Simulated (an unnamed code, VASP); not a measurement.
## In2GaAs3 in VASP and in the unnamed code

File INCAR:

```
PREC     = Accurate       # precision mode
ENCUT    = 500            # plane-wave cutoff, eV
EDIFF    = 1E-6           # SCF threshold, eV
ISMEAR   = 0              # smearing method
SIGMA    = 0.1            # smearing width, eV
LREAL    = False          # projectors in reciprocal space
LASPH    = True           # aspherical terms in the spheres
NELM     = 120            # most SCF steps
ALGO     = Normal         # electronic algorithm
ISIF     = 2              # what is computed and relaxed
LWAVE    = False          # write WAVECAR
LCHARG   = False          # write CHGCAR
GGA      = PE             # functional
NBANDS   = 36             # bands
GGA_COMPAT= False
```

The input KPOINTS:

```
Automatic mesh
0
Gamma
  3 3 3
```

File POSCAR:

```
In2GaAs3
1.0
    3.4713804900      2.0042024600      3.8740047200
   -3.4713804900      2.0042024600      3.8740047200
    0.0000000000     -4.0084049200      3.8740047200
In Ga As
2 1 3
Direct
    0.7095496300      0.7095496300      0.7095496300
    0.2904503700      0.2904503700      0.2904503700
    0.0000000000      0.0000000000      0.0000000000
    0.5000000000      0.5000000000      0.0000000000
    0.0000000000      0.5000000000      0.5000000000
    0.5000000000      0.0000000000      0.5000000000
```

Input for the unnamed code:

```yaml
crystal:
  lattice:
    - [3.47138049, 2.00420246, 3.87400472]
    - [-3.47138049, 2.00420246, 3.87400472]
    - [0.0, -4.00840492, 3.87400472]
  atoms:
    - { symbol: In, position: [0.70954963, 0.70954963, 0.70954963] }
    - { symbol: In, position: [0.29045037, 0.29045037, 0.29045037] }
    - { symbol: Ga, position: [0.0, 0.0, 0.0] }
    - { symbol: As, position: [0.5, 0.5, 0.0] }
    - { symbol: As, position: [0.0, 0.5, 0.5] }
    - { symbol: As, position: [0.5, 0.0, 0.5] }
basis:
  ecutwfc: 420
kpoints:
  mp_grid: { grid: [3, 3, 3] }
hamiltonian:
  xc: pbe
scf:
  occupations: { method: gaussian, width: 0.1 }
  lower_state_search: "off"
output:
  forces: true
  stress: true
  eigenvalues: true
```

Alike in both runs: task single point; functional PBE; k mesh 3 × 3 × 3; occupations gaussian, width 0.1 eV; no spin polarisation.

|  | VASP | unnamed code |
| --- | --- | --- |
| version | VASP 6.6.1 | unnamed code |
| potentials or method | VASP PAW PBE potentials, release 64 (In_d, Ga_d, As) | scalar-relativistic, plane waves, PAW |
| plane-wave cutoff (eV) | 500 | 420 |
| valence electrons in the cell | 54 | 84 |

```csv
,VASP,unnamed code,unnamed code less VASP
gap on the k mesh at the Fermi level (eV),none,none,-
rms of the force components (eV/Å),2.269,2.286,+0.0170
```

Atom by atom the forces differ by 0.017 eV/Å (rms over components). A gap of «none» marks a metal or a gap that the smearing closes. VASP's potentials hold 54 valence electrons a cell and the unnamed code's 84, so a difference there can come from the potentials and not from the codes.

The k mesh is coarse, so the values compare programs but aren't converged.

Run times:

|  | VASP | unnamed code |
| --- | --- | --- |
| wall time | not given | 1.9 s |
| run on | 1 core | 1 thread |
| processor | Intel Xeon 8259CL | Intel Xeon 6975P-C (Granite Rapids) |
| launch command | `mpirun -np 1 vasp_std > vasp.out` | `dft run input.yaml --threads 1 --pin off --max-ram 2560MiB --backend cpu --events-out ev --progress --plain --runs-dir out` |

Each run was timed once on a host shared with other jobs, which can slow it. A time includes anything else that the run computed. The unnamed code was a development build.
